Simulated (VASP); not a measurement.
# W (Fm-3m) in VASP: a series of runs

The runs below take W through single point, relaxation of cell and atoms, with LDA.

Program: VASP 6.6.1. These are calculated values, not measurements. Logs are shortened: lines on timing, memory, paths and dates and some standing lists are left out, and cuts for length are marked.

## (1) The cell of the first run

The structure is cubic, space group Fm-3m (No. 225). Conventional cell: a = 3.972 Å, b = 3.972 Å, c = 3.972 Å, α = 90.00°, β = 90.00°, γ = 90.00°. Within 3.7 Å of W (site symmetry m-3m) lie 12 W at 2.81 Å.

This isn't the form of W at room conditions, which is bcc.

## (2) Single point, LDA

INCAR

```
SYSTEM = W
PREC = Accurate ; ENCUT = 500
EDIFF = 1E-6 ; ISMEAR = -1
SIGMA = 0.05 ; LREAL = .FALSE.
LASPH = .TRUE. ; NELM = 120
ALGO = Normal ; ISIF = 2
LWAVE = .FALSE. ; LCHARG = .FALSE.
GGA = CA ; NBANDS = 13
GGA_COMPAT = .FALSE.
```

KPOINTS

```
regular mesh
0
G
  17 17 17
  0 0 0
```

POSCAR

```
W
1.0
    0.0000000000      1.9862119667      1.9862119667
    1.9862119667      0.0000000000      1.9862119667
    1.9862119667      1.9862119667      0.0000000000
W
1
Direct
    0.0000000000      0.0000000000      0.0000000000
```

Potentials or basis: VASP PAW LDA potentials, release 64 (W_sv).

Launch:

```sh
$ cat potpaw_LDA.64/W_sv/POTCAR > POTCAR
$ mpirun -np 1 vasp_std > vasp.out
```

OUTCAR:

```text
SYSTEM = W
   PREC = Accurate
   ENCUT = 500
   EDIFF = 1E-6
   ISMEAR = -1
   LREAL = .FALSE.
   LASPH = .TRUE.
   NELM = 120
   ISIF = 2
   GGA = CA

 ion  position               nearest neighbor table
   1  0.000  0.000  0.000-

  LATTYP: Found a face centered cubic cell.
 ALAT       =     3.9724239334

  Lattice vectors:

 A1 = (   0.0000000000,   1.9862119667,   1.9862119667)
 A2 = (   1.9862119667,   0.0000000000,   1.9862119667)
 A3 = (   1.9862119667,   1.9862119667,   0.0000000000)

Analysis of symmetry for initial positions (statically):
=====================================================================
 Subroutine PRICEL returns:
 Original cell was already a primitive cell.

 Routine SETGRP: Setting up the symmetry group for a
 face centered cubic supercell.

 Subroutine GETGRP returns: Found 48 space group operations
 (whereof 48 operations were pure point group operations)
 out of a pool of 48 trial point group operations.

The static configuration has the point symmetry O_h .

Analysis of symmetry for dynamics (positions and initial velocities):
=====================================================================
 Subroutine PRICEL returns:
 Original cell was already a primitive cell.

 Routine SETGRP: Setting up the symmetry group for a
 face centered cubic supercell.

 Subroutine GETGRP returns: Found 48 space group operations
 (whereof 48 operations were pure point group operations)
 out of a pool of 48 trial point group operations.

The dynamic configuration has the point symmetry O_h .

 Subroutine INISYM returns: Found 48 space group operations
 (whereof 48 operations are pure point group operations),
 and found     1 'primitive' translations

----------------------------------------------------------------------------------------

                                     Primitive cell

  volume of cell :      15.6714

  direct lattice vectors                    reciprocal lattice vectors
     0.000000000  1.986211967  1.986211967    -0.251735469  0.251735469  0.251735469
     1.986211967  0.000000000  1.986211967     0.251735469 -0.251735469  0.251735469
     1.986211967  1.986211967  0.000000000     0.251735469  0.251735469 -0.251735469

  length of vectors
     2.808927901  2.808927901  2.808927901     0.436018622  0.436018622  0.436018622

  position of ions in fractional coordinates (direct lattice)
     0.000000000  0.000000000  0.000000000

  ion indices of the primitive-cell ions
   primitive index   ion index
                 1           1

----------------------------------------------------------------------------------------

 KPOINTS: regular mesh

Automatic generation of k-mesh.
 Grid dimensions read from file:
 generate k-points for:   17   17   17

 Generating k-lattice:

  Cartesian coordinates                     Fractional coordinates (reciprocal lattice)
    -0.014807969  0.014807969  0.014807969     0.058823529  0.000000000  0.000000000
     0.014807969 -0.014807969  0.014807969     0.000000000  0.058823529  0.000000000
     0.014807969  0.014807969 -0.014807969     0.000000000  0.000000000  0.058823529

  Length of vectors
     0.025648154  0.025648154  0.025648154

  Shift w.r.t. Gamma in fractional coordinates (k-lattice)
     0.000000000  0.000000000  0.000000000

 Subroutine IBZKPT returns following result:
 ===========================================

 Found    165 irreducible k-points:

 Following reciprocal coordinates:
            Coordinates               Weight
  0.000000  0.000000  0.000000      1.000000
  0.058824  0.000000  0.000000      8.000000
  0.117647  0.000000  0.000000      8.000000
  0.176471  0.000000  0.000000      8.000000
  0.235294  0.000000  0.000000      8.000000
  0.294118  0.000000  0.000000      8.000000
[... 16 lines left out ...]
 -0.176471  0.058824  0.000000     24.000000
 -0.117647  0.058824  0.000000     24.000000
 [... further k-points ...]
   k-points           NKPTS =    165   k-points in BZ     NKDIM =    165   number of bands    NBANDS=     13
   number of dos      NEDOS =    301   number of ions     NIONS =      1
   total plane-waves  NPLWV =   8000
   dimension x,y,z NGX =    20 NGY =   20 NGZ =   20
   dimension x,y,z NGXF=    40 NGYF=   40 NGZF=   40
   ions per type =               1
   NGX,Y,Z   is equivalent  to a cutoff of  11.84, 11.84, 11.84 a.u.
   NGXF,Y,Z  is equivalent  to a cutoff of  23.67, 23.67, 23.67 a.u.
 SYSTEM =  W
   PREC   = accura    normal or accurate (medium, high low for compatibility)
   ISTART =      0    job   : 0-new  1-cont  2-samecut
   ICHARG =      2    charge: 1-file 2-atom 10-const
   ISPIN  =      1    spin polarized calculation?
   LNONCOLLINEAR =      F non collinear calculations
   LSORBIT =      F    spin-orbit coupling
   LASPH  =      T    aspherical Exc in radial PAW
   ENCUT  =  500.0 eV  36.75 Ry    6.06 a.u.   5.12  5.12  5.12*2*pi/ulx,y,z
   NELM   =    120;   NELMIN=  2; NELMDL= -5     # of ELM steps
   EDIFF  = 0.1E-05   stopping-criterion for ELM
   LREAL  =      F    real-space projection
   EDIFFG = 0.1E-04   stopping-criterion for IOM
   NSW    =      0    number of steps for IOM
   IBRION =     -1    ionic relax: 0-MD 1-quasi-New 2-CG
   NFREE  =      0    steps in history (QN), initial steepest desc. (CG)
   ISIF   =      2    stress and relaxation
   ISYM   =      2    0-nonsym 1-usesym 2-fastsym
   POTIM  = 0.5000    time-step for ionic-motion
   TEBEG  =    0.0;   TEEND  =   0.0 temperature during run
   PSTRESS=    0.0 pullay stress
   NELECT =      14.0000    total number of electrons
   NUPDOWN=      -1.0000    fix difference up-down
   EMIN   =  10.00;   EMAX   =-10.00  energy-range for DOS
   EFERMI =   0.00;   METHOD = LEGACY
   ISMEAR =    -1;   SIGMA  =   0.05  broadening in eV -4-tet -1-fermi 0-gaus
   EFERMI_NEDOS =   21; number of points for ismear=-14 and -15
   IALGO  =     38    algorithm
   IMIX   =      4    mixing-type and parameters
     AMIX     =   0.40;   BMIX     =  1.00
     AMIX_MAG =   1.60;   BMIX_MAG =  1.00
  volume/ion in A,a.u.               =      15.67       105.76
  Fermi-wavevector in a.u.,A,eV,Ry     =   1.576698  2.979528 33.823775  2.485977
  Thomas-Fermi vector in A             =   2.677492
   LORBIT       =      0    0 simple, 1 ext, 2 COOP (PROOUT), +10 PAW based schemes
   GGA     = CA    functional components
   LHFCALC =     F    Hartree Fock is set to
   AEXX    =    0.0000 exact exchange contribution
   IVDW    =     0    specifies the selected vdW correction
   LEPSILON=     F    determine dielectric tensor
   LRPA    =     F    only Hartree local field effects (RPA)
 non-spin polarized calculation
  energy-cutoff  :      500.00
  volume of cell :       15.67
 maximum number of plane-waves:       411
   NGX = 11   NGY = 11   NGZ = 11

 number of electron      13.9999996 magnetization

 Free energy of the ion-electron system (eV)
  ---------------------------------------------------
  ext. energy  EPLUGINS =         0.00000000
  ---------------------------------------------------
  free energy    TOTEN  =       -13.61376091 eV

  energy without entropy =      -13.60351548  energy(sigma->0) =      -13.60863820

 E-fermi :  11.0029     XC(G=0): -13.8816

 val. band max:       10.9946812621   @ k =   0.2353   0.0588   0.0000
 cond. band min:      11.0074385978   @ k =  -0.4118   0.1176   0.0000
 fundamental gap:      0.0127573357
 Fermi energy:        11.0028574033

 k-point     1 :       0.0000    0.0000    0.0000
  band No.  band energies     occupation
      1     -62.1318      2.00000
      2     -25.9435      2.00000
      3     -25.9435      2.00000
      4     -25.9435      2.00000
      5       1.8687      2.00000
      6      10.3633      1.99999
      7      10.3633      1.99999
      8      10.3633      1.99999
      9      13.6645      0.00000
     10      13.6645      0.00000
     11      23.9332      0.00000
     12      29.3131      0.00000
     13      29.3131      0.00000

 k-point     2 :       0.0588    0.0000    0.0000
  band No.  band energies     occupation
      1     -62.1273      2.00000
      2     -25.9933      2.00000
      3     -25.9497      2.00000
      4     -25.9497      2.00000
      5       2.0307      2.00000
      6      10.2386      2.00000
      7      10.4395      1.99997
      8      10.4395      1.99997
      9      13.5923      0.00000
     10      13.5923      0.00000
     11      24.2589      0.00000
     12      28.6361      0.00000
     13      29.6174      0.00000

 k-point     3 :       0.1176    0.0000    0.0000
  band No.  band energies     occupation
      1     -62.1142      2.00000
      2     -26.1341      2.00000
      3     -25.9676      2.00000
      4     -25.9676      2.00000
      5       2.4952      2.00000
      6       9.9255      2.00000
      7      10.6336      1.99876
      8      10.6336      1.99876
      9      13.4363      0.00000
     10      13.4363      0.00000
     11      25.1109      0.00000
     12      27.4125      0.00000
     13      30.4955      0.00000
[... 305 lines left out ...]
 k-point    23 :      -0.1765    0.0588    0.0000
  band No.  band energies     occupation
      1     -62.0836      2.00000
      2     -26.4340      2.00000
      3     -26.0514      2.00000
      4     -25.9909      2.00000
      5       3.5853      2.00000
      6       9.3637      2.00000
      7      10.8665      1.87719
      8      10.9730      1.28973
      9      12.8989      0.00000
     10      13.9189      0.00000
     11      25.4795      0.00000
     12      27.5221      0.00000
     13      31.5311      0.00000

 k-point    24 :      -0.1176    0.0588    0.0000
  band No.  band energies     occupation
      1     -62.1046      2.00000
      2     -26.2184      2.00000
      3     -26.0136      2.00000
      4     -25.9661      2.00000
      5       2.8412      2.00000
      6       9.6823      2.00000
      7      10.7763      1.97870
      8      10.7893      1.97245
      9      13.0105      0.00000
     10      13.7029      0.00000
     11      25.7046      0.00000
     12      27.0802      0.00000
     13      30.3229      0.00000

 [... further k-points ...]

------------------------ aborting loop because EDIFF is reached ----------------------------------------

  FORCE on cell =-STRESS in cart. coord.  units (eV):
  Direction    XX          YY          ZZ          XY          YZ          ZX
  --------------------------------------------------------------------------------------
  -------------------------------------------------------------------------------------
  Total        0.1791016      0.1791016      0.1791016      0.0000000      0.0000000      0.0000000
  in kB       18.3106282     18.3106282     18.3106282      0.0000000      0.0000000      0.0000000
  external PRESSURE =      18.3106282 kB  Pullay stress =       0.0000000 kB

 VOLUME and BASIS-vectors are now :
 -----------------------------------------------------------------------------
  energy-cutoff  :      500.00
  volume of cell :       15.67
      direct lattice vectors                 reciprocal lattice vectors
     0.000000000  1.986211967  1.986211967    -0.251735469  0.251735469  0.251735469
     1.986211967  0.000000000  1.986211967     0.251735469 -0.251735469  0.251735469
     1.986211967  1.986211967  0.000000000     0.251735469  0.251735469 -0.251735469

 POSITION                                       TOTAL-FORCE (eV/Angst)
 -----------------------------------------------------------------------------------
      0.00000      0.00000      0.00000         0.000000      0.000000      0.000000
 -----------------------------------------------------------------------------------
    total drift:                                0.000000      0.000000      0.000000

  FREE ENERGIE OF THE ION-ELECTRON SYSTEM (eV)
  ---------------------------------------------------
  free  energy   TOTEN  =       -13.6137609072 eV

  energy  without entropy=      -13.6035154850  energy(sigma->0) =      -13.60863820
```

It took 27 s on 1 thread of Intel Xeon 8481C, shared host; peak memory 0.14 GiB.

Results:

```yaml
Free_energy: -13.6138 eV
Pressure: 1.8 GPa
Band_gap_on_the_k_mesh: zero (bands 7 and 8 overlap by 3.93 eV)
```

Levels at points of the mesh, in eV from the Fermi level:
```tsv
k point	band 4	band 5	band 6	band 7	band 8	band 9	band 10	band 11
(0.00, 0.00, 0.00)	-36.95	-9.13	-0.64	-0.64	-0.64	2.66	2.66	12.93
```

Caveat: spin-orbit coupling is left out, which moves the levels of the heavy elements.

## (3) Relaxation of cell and atoms, LDA

This run uses another cell than the first one, of 15.41 Å³/atom.

INCAR

```
PREC = Accurate ; ENCUT = 500
EDIFF = 1E-7 ; ISMEAR = -1
SIGMA = 0.05 ; LREAL = False
LASPH = True ; NELM = 120
ALGO = Normal ; ISIF = 3
LWAVE = False ; LCHARG = False
IBRION = 2 ; NSW = 60
EDIFFG = -0.005 ; GGA_COMPAT = False
NELMIN = 4
```

KPOINTS

```
regular mesh
0
Gamma
  17 17 17
```

POSCAR

```
W
1.0
    0.0000000000      1.9751508724      1.9751508724
    1.9751508724      0.0000000000      1.9751508724
    1.9751508724      1.9751508724      0.0000000000
W
1
Direct
    0.0000000000      0.0000000000      0.0000000000
```

Potentials or basis: VASP PAW LDA potentials, release 64 (W_sv).

Launch:

```sh
$ cat potpaw_LDA.64/W_sv/POTCAR > POTCAR
$ mpirun -np 1 vasp_std > vasp.out
```

Wall time 92 s (1 thread of Intel Xeon 8481C, shared host); peak memory 0.15 GiB.

Results (log left out):

```yaml
Free_energy: -13.6141 eV
Relaxed_volume: 15.76 Å³/atom
Relaxed_cell: a = 2.814 Å, b = 2.814 Å, c = 2.814 Å, α = 60.00°, β = 60.00°, γ = 60.00°
Space_group_after_relaxing_to_0.1_Å: Fm-3m (No. 225)
Energy_gained_by_relaxing: 7.9 meV/atom
Ionic_steps: 4
Pressure_after_relaxing: 0.0 GPa
Band_gap_on_the_k_mesh: zero (bands 7 and 8 overlap by 3.89 eV)
```

Step by step:
```csv
step,energy change (eV),largest force (eV/Å),pressure (GPa),volume (Å³)
1,0.0000,0.0000,7.36,15.41
2,0.0808,0.0000,-20.70,17.05
3,-0.0079,0.0000,-0.23,15.77
4,-0.0079,0.0000,-0.01,15.76
```

Final structure:
```
CELL_PARAMETERS angstrom
0.00000 1.99008 1.99008
1.99008 0.00000 1.99008
1.99008 1.99008 0.00000
ATOMIC_POSITIONS crystal
W 0.00000 0.00000 0.00000
```

Levels at points of the mesh, in eV from the Fermi level:
| k point | band 4 | band 5 | band 6 | band 7 | band 8 | band 9 | band 10 | band 11 |
| --- | --- | --- | --- | --- | --- | --- | --- | --- |
| (0.00, 0.00, 0.00) | -36.97 | -9.11 | -0.63 | -0.63 | -0.63 | 2.64 | 2.64 | 12.92 |

Caveat: spin-orbit coupling is left out, which moves the levels of the heavy elements.
